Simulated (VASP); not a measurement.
# C in VASP: single point with HSE06

Aim: the single point of C with HSE06.

All numbers are computed with VASP 6.6.1; they aren't measurements. Logs are shortened: lines on timing, memory, paths and dates and some standing lists are left out, and cuts for length are marked.

**1. The cell of the first run**

The cell holds a sheet with vacuum, 2 atoms: a = 2.460 Å, b = 2.460 Å, c = 20.000 Å, α = 90.00°, β = 90.00°, γ = 120.00°.

**2. Single point, HSE06**

Contents of POSCAR:

```
C
1.0
    2.4600000000      0.0000000000      0.0000000000
   -1.2300000000      2.1304224933      0.0000000000
    0.0000000000      0.0000000000     20.0000000000
C
2
Direct
    0.3333333333      0.6666666667      0.5000000000
    0.6666666667      0.3333333333      0.5000000000
```

Contents of INCAR.step1:

```
PREC = Accurate ; ENCUT = 520
EDIFF = 1E-5 ; ISMEAR = -1
SIGMA = 0.01 ; LREAL = F
LASPH = T ; NELM = 80
ALGO = Normal ; ISIF = 2
LWAVE = T ; LCHARG = F
LDIPOL = T ; IDIPOL = 3
DIPOL = 0.5 0.5 0.500 ; NBANDS = 11
GGA = PE ; KPAR = 4
```

Contents of INCAR.step2:

```
PREC = Accurate ; ENCUT = 520
EDIFF = 1E-7 ; ISMEAR = -1
SIGMA = 0.01 ; LREAL = F
LASPH = T ; NELM = 80
ALGO = Normal ; ISIF = 2
LWAVE = F ; LCHARG = F
LDIPOL = T ; IDIPOL = 3
DIPOL = 0.5 0.5 0.500 ; GGA = PE
LHFCALC = T ; HFSCREEN = 0.2079
PRECFOCK = Normal ; NBANDS = 11
ISTART = 1 ; KPAR = 4
```

Contents of KPOINTS:

```
regular mesh
0
Gamma
  24 24 1
```

Potentials or basis: VASP PAW PBE potentials, release 64 (C).

Run with:

```
$ cat potpaw_PBE.64/C/POTCAR > POTCAR
$ cp INCAR.step1 INCAR
$ mpirun -np 4 vasp_std > vasp.out
$ cp INCAR.step2 INCAR
$ mpirun -np 4 vasp_std > vasp.out
```

OUTCAR:

```text
PREC = Accurate
   ENCUT = 520
   EDIFF = 1E-7
   ISMEAR = -1
   LREAL = F
   LASPH = T
   NELM = 80
   ISIF = 2
   GGA = PE
   LHFCALC = T
   HFSCREEN = 0.2079
   PRECFOCK = Normal
   ISTART = 1

 ion  position               nearest neighbor table
   1  0.333  0.667  0.500-   2 1.42   2 1.42   2 1.42
   2  0.667  0.333  0.500-   1 1.42   1 1.42   1 1.42

  LATTYP: Found a hexagonal cell.
 ALAT       =     2.4600000000
 C/A-ratio  =     8.1300813008

  Lattice vectors:

 A1 = (   2.4600000000,   0.0000000000,   0.0000000000)
 A2 = (  -1.2300000000,   2.1304224933,   0.0000000000)
 A3 = (   0.0000000000,   0.0000000000,  20.0000000000)

Analysis of symmetry for initial positions (statically):
=====================================================================
 Subroutine PRICEL returns:
 Original cell was already a primitive cell.

 Routine SETGRP: Setting up the symmetry group for a
 hexagonal supercell.

 Subroutine GETGRP returns: Found 24 space group operations
 (whereof 24 operations were pure point group operations)
 out of a pool of 24 trial point group operations.

The static configuration has the point symmetry D_6h.

Analysis of symmetry for dynamics (positions and initial velocities):
=====================================================================
 Subroutine PRICEL returns:
 Original cell was already a primitive cell.

 Routine SETGRP: Setting up the symmetry group for a
 hexagonal supercell.

 Subroutine GETGRP returns: Found 24 space group operations
 (whereof 24 operations were pure point group operations)
 out of a pool of 24 trial point group operations.

The dynamic configuration has the point symmetry D_6h.

 Subroutine INISYM returns: Found 24 space group operations
 (whereof 24 operations are pure point group operations),
 and found     1 'primitive' translations

----------------------------------------------------------------------------------------

                                     Primitive cell

  volume of cell :     104.8168

  direct lattice vectors                    reciprocal lattice vectors
     2.460000000  0.000000000  0.000000000     0.406504065  0.234695231  0.000000000
    -1.230000000  2.130422493  0.000000000     0.000000000  0.469390463  0.000000000
[... 105 lines left out ...]
     AMIX_MAG =   1.60;   BMIX_MAG =  1.00
  volume/ion in A,a.u.               =      52.41       353.67
  Fermi-wavevector in a.u.,A,eV,Ry     =   0.694429  1.312281  6.561161  0.482232
  Thomas-Fermi vector in A             =   1.776920
   LORBIT       =      0    0 simple, 1 ext, 2 COOP (PROOUT), +10 PAW based schemes
   GGA     = PE    functional components
   LHFCALC =     T    Hartree Fock is set to
   PRECFOCK=normal    Normal, Fast or Accurate (Low or Medium for compatibility)
   ENCUT4O =  -1.0   cutoff for four orbital integrals eV
   NKREDX  =     1    reduce k-point grid by
   NKREDY  =     1    reduce k-point grid by
   NKREDZ  =     1    reduce k-point grid by
   AEXX    =    0.2500 exact exchange contribution
   HFSCREEN=    0.2079 screening length (either q_TF or 0.3 A-1)
   HFSCREENC=   0.2079 screening length for correlation (either q_TF or 0.3 A-1)
   ENCUTFOCK=  -1.0 apply spherical cutoff to Coloumb kernel
   IVDW    =     0    specifies the selected vdW correction
   LEPSILON=     F    determine dielectric tensor
   LRPA    =     F    only Hartree local field effects (RPA)
 non-spin polarized calculation
  energy-cutoff  :      520.00
  volume of cell :      104.82
 maximum number of plane-waves:      2866
  NGX = 14; NGY = 14; NGZ =120

 dipolmoment           0.000000      0.000000      0.000000 electrons x Angstroem

 number of electron       7.9999997 magnetization

 dipolmoment           0.000000      0.000000     -0.000000 electrons x Angstroem

 Free energy of the ion-electron system (eV)
  ---------------------------------------------------
  ext. energy  EPLUGINS =         0.00000000
  ---------------------------------------------------
  free energy    TOTEN  =       -21.16890287 eV

  energy without entropy =      -21.16880660  energy(sigma->0) =      -21.16885474

 E-fermi :  -2.7850     XC(G=0):  -1.7861

 val. band max:       -2.7850285235   @ k =   0.3333   0.3333   0.0000
 cond. band min:      -2.7850284897   @ k =   0.3333   0.3333   0.0000
 fundamental gap:      0.0000000337
 Fermi energy:        -2.7850285067

 k-point     1 :       0.0000    0.0000    0.0000
  band No.  band energies     occupation
      1     -24.9134      2.00000
      2     -11.6986      2.00000
      3      -6.8053      2.00000
      4      -6.8053      2.00000
      5       0.7152      0.00000
      6       1.4674      0.00000
      7       1.7412      0.00000
      8       2.6933      0.00000
      9       3.1771      0.00000
     10       4.8712      0.00000
     11       5.4652      0.00000
[... 309 lines left out ...]
 k-point    24 :       0.4583    0.0417    0.0000
  band No.  band energies     occupation
      1     -19.3407      2.00000
      2     -17.7402      2.00000
      3     -10.6255      2.00000
      4      -5.7189      2.00000
      5      -0.6341      0.00000
      6       5.6291      0.00000
      7       8.1762      0.00000
      8       8.9782      0.00000
      9       9.3701      0.00000
     10       9.4955      0.00000
     11      10.1721      0.00000

 [... further k-points ...]

------------------------ aborting loop because EDIFF is reached ----------------------------------------

 vacuum level on the upper side and lower side of the slab       (xc-potential included)        -0.002        -0.002

  FORCE on cell =-STRESS in cart. coord.  units (eV):
  Direction    XX          YY          ZZ          XY          YZ          ZX
  --------------------------------------------------------------------------------------
  -------------------------------------------------------------------------------------
  Total       -0.4947362     -0.4947362     -0.0141064      0.0000000      0.0000000     -0.0000000
  in kB       -7.5622913     -7.5622913     -0.2156233      0.0000000      0.0000000     -0.0000000
  external PRESSURE =      -5.1134019 kB  Pullay stress =       0.0000000 kB

 VOLUME and BASIS-vectors are now :
 -----------------------------------------------------------------------------
  energy-cutoff  :      520.00
  volume of cell :      104.82
      direct lattice vectors                 reciprocal lattice vectors
     2.460000000  0.000000000  0.000000000     0.406504065  0.234695231  0.000000000
    -1.230000000  2.130422493  0.000000000     0.000000000  0.469390463  0.000000000
     0.000000000  0.000000000 20.000000000     0.000000000  0.000000000  0.050000000

 POSITION                                       TOTAL-FORCE (eV/Angst)
 -----------------------------------------------------------------------------------
     -0.00000      1.42028     10.00000         0.000000      0.000000      0.000000
      1.23000      0.71014     10.00000         0.000000      0.000000     -0.000000
 -----------------------------------------------------------------------------------
    total drift:                               -0.000000      0.000000     -0.000000

  FREE ENERGIE OF THE ION-ELECTRON SYSTEM (eV)
  ---------------------------------------------------
  free  energy   TOTEN  =       -21.1689028721 eV

  energy  without entropy=      -21.1688066017  energy(sigma->0) =      -21.16885474

 vacuum level on the upper side and lower side of the slab         1.507         1.507
```

It took 68 min on 4 MPI ranks of Intel Xeon Platinum 8488C (Sapphire Rapids), shared host; peak memory 0.45 GiB.

Results:

```yaml
Free_energy: -21.1689 eV
Band_gap_on_the_k_mesh: zero (filled and empty bands touch)
```

Levels at points of the mesh, in eV from the Fermi level:
| k point | band 1 | band 2 | band 3 | band 4 | band 5 | band 6 | band 7 | band 8 |
| --- | --- | --- | --- | --- | --- | --- | --- | --- |
| (0.00, 0.00, 0.00) | -22.13 | -8.91 | -4.02 | -4.02 | 3.50 | 4.25 | 4.53 | 5.48 |
| (0.50, 0.00, 0.00) | -16.41 | -15.17 | -7.70 | -2.90 | 2.07 | 8.21 | 11.50 | 11.64 |

Caveat: the PAW data sets were made with another functional, which shifts forces and pressure a little.
